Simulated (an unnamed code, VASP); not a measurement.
**Two plane-wave programs on Mg3Sb2**

The input INCAR:

```
ALGO = Normal
EDIFF = 1E-8
ENCUT = 520
GGA = PS
GGA_COMPAT = F
ISIF = 2
ISMEAR = 0
LASPH = T
LCHARG = F
LEFG = T
LREAL = F
LWAVE = F
NBANDS = 16
NELM = 120
PREC = Accurate
SIGMA = 0.01
```

File KPOINTS:

```
k-points
0
Gamma
  12 12 6
```

File POSCAR:

```
Mg3Sb2
1.0
    4.5503361970      0.0000000000      0.0000000000
   -2.2751680985      3.9407067424      0.0000000000
    0.0000000000      0.0000000000      7.1819798393
Mg Sb
3 2
Direct
    0.3333333333      0.6666666667      0.6325503344
    0.6666666667      0.3333333333      0.3674496656
    0.0000000000      0.0000000000      0.0000000000
    0.3333333333      0.6666666667      0.2241893187
    0.6666666667      0.3333333333      0.7758106813
```

Input for the unnamed code:

```yaml
crystal:
  lattice:
    - [4.550336197, 0.0, 0.0]
    - [-2.2751680985, 3.9407067424, 0.0]
    - [0.0, 0.0, 7.1819798393]
  atoms:
    - { symbol: Mg, position: [0.3333333333, 0.6666666667, 0.6325503344] }
    - { symbol: Mg, position: [0.6666666667, 0.3333333333, 0.3674496656] }
    - { symbol: Mg, position: [0.0, 0.0, 0.0] }
    - { symbol: Sb, position: [0.3333333333, 0.6666666667, 0.2241893187] }
    - { symbol: Sb, position: [0.6666666667, 0.3333333333, 0.7758106813] }
basis:
  ecutwfc: 420
kpoints:
  mp_grid: { grid: [12, 12, 6] }
hamiltonian:
  xc: pbesol
scf:
  occupations: { method: gaussian, width: 0.01 }
output:
  forces: true
  stress: true
  eigenvalues: true
  efg: {}
checkpoint:
  read: start.run
  write: ck
  compress: false
  write_wavefunctions: false
  write_every: 100000
```

Alike in both runs: task electric field gradients; functional PBEsol; k mesh 12 × 12 × 6; occupations gaussian, width 0.01 eV; no spin polarisation.

|  | VASP | unnamed code |
| --- | --- | --- |
| version | VASP 6.6.1 | unnamed code |
| potentials or method | VASP PAW PBE potentials, release 64 (Mg, Sb) | scalar-relativistic, plane waves, PAW |
| plane-wave cutoff (eV) | 520 | 420 |
| valence electrons in the cell | 16 | 60 |

|  | VASP | unnamed code | unnamed code less VASP |
| --- | --- | --- | --- |
| gap on the k mesh at the Fermi level (eV) | 0.09 | 0.11 | +0.020 |
| least direct gap on the mesh (eV) | 1.10 | 1.10 | -0.007 |
| pressure (GPa) | 0.1 | 0.0 | -0.13 |
| rms of the force components (eV/Å) | 0.008 | 0.000 | -0.0075 |
| size of Vzz on the site where it differs most (V/Å²) | 34.5 | 32.2 | -2.29 |

VASP's potentials were made for PBE, not for PBEsol. Atom by atom the forces differ by 0.008 eV/Å (rms over components). VASP's potentials hold 16 valence electrons a cell and the unnamed code's 60, so a difference there can come from the potentials and not from the codes.

Neither program's run includes spin-orbit coupling.

How long it took:

- unnamed code: 13 s of wall time on 2 threads of an Arm Neoverse V1, started by `dft run input.yaml --threads 2 --pin off --max-ram 7168MiB --backend cpu --events-out ev --progress --plain --runs-dir out`.

Each run was timed once on a shared host, so it is rough. A time includes anything else that the run computed. The unnamed code was a development build.
